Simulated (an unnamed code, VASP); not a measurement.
**One calculation of CsLiCr2Te2S3, two programs**

```xyz
9
Lattice="3.3193 1.9164 6.8798 -3.3193 1.9164 6.8798 0.0000 -3.8328 6.8798" Properties=species:S:1:pos:R:3 pbc="T T T"
Cs    0.0000    0.0000    0.0000
Li    0.0000    0.0000   10.3197
Cr    0.0000    0.0000   16.4802
Cr    0.0000    0.0000    4.1593
Te    0.0000    0.0000   14.0328
Te    0.0000    0.0000    6.6067
S    -2.4147    0.0000   10.3197
S     1.2074   -2.0912   10.3197
S     1.2074    2.0912   10.3197
```

Alike in both runs: functional PBEsol; k mesh 4 × 4 × 4; occupations fermi-dirac, width 0.05 eV; collinear spin.

```csv
,VASP,unnamed code
version,VASP 6.6.1,unnamed code
potentials or method,"VASP PAW PBE potentials, release 64 (Cs_sv, Li_sv, Cr_pv, Te, S), cutoff 520 eV","all-electron LAPW, scalar-relativistic"
task,single point,band structure
```

The unnamed code gave:

```
gap on the k mesh at the Fermi level (eV)                     : none
rms of the force components (eV/Å)                            : 0.102
net moment per atom (μB)                                      : 0.44
size of the moment on the site where the two differ most (μB) : 2.22
```

**Question.** Estimate VASP's values.

**Answer.** gap on the k mesh at the Fermi level (eV): none; rms of the force components (eV/Å): 0.102; net moment per atom (μB): 0.44; size of the moment on the site where the two differ most (μB): 2.29.

VASP's potentials were made for PBE, not for PBEsol. Site moments also hang on the region over which each program counts them. Atom by atom the forces differ by 0.001 eV/Å (rms over components). A gap of «none» marks a metal or a gap that the smearing closes. The unnamed code ran all-electron here, and VASP with PAW potentials.

Neither program's run includes spin-orbit coupling. Noted on VASP's run: the cutoff is under 1.25 times that of the potentials, so the pressure is a little rough. Noted on the unnamed code's run: the k mesh is thin for a metal, which can move the energy by tens of meV per atom.

Run times:

- unnamed code: 209 s of wall time on 8 threads of an Arm Neoverse N1, started by `dft run input.yaml --threads 8 --pin off --max-ram 24576MiB --backend cpu --events-out ev --progress --plain --runs-dir out`.

Each time is that of a single run on a host shared with other jobs, which can slow it. A time includes anything else that the run computed. The unnamed code was a development build.
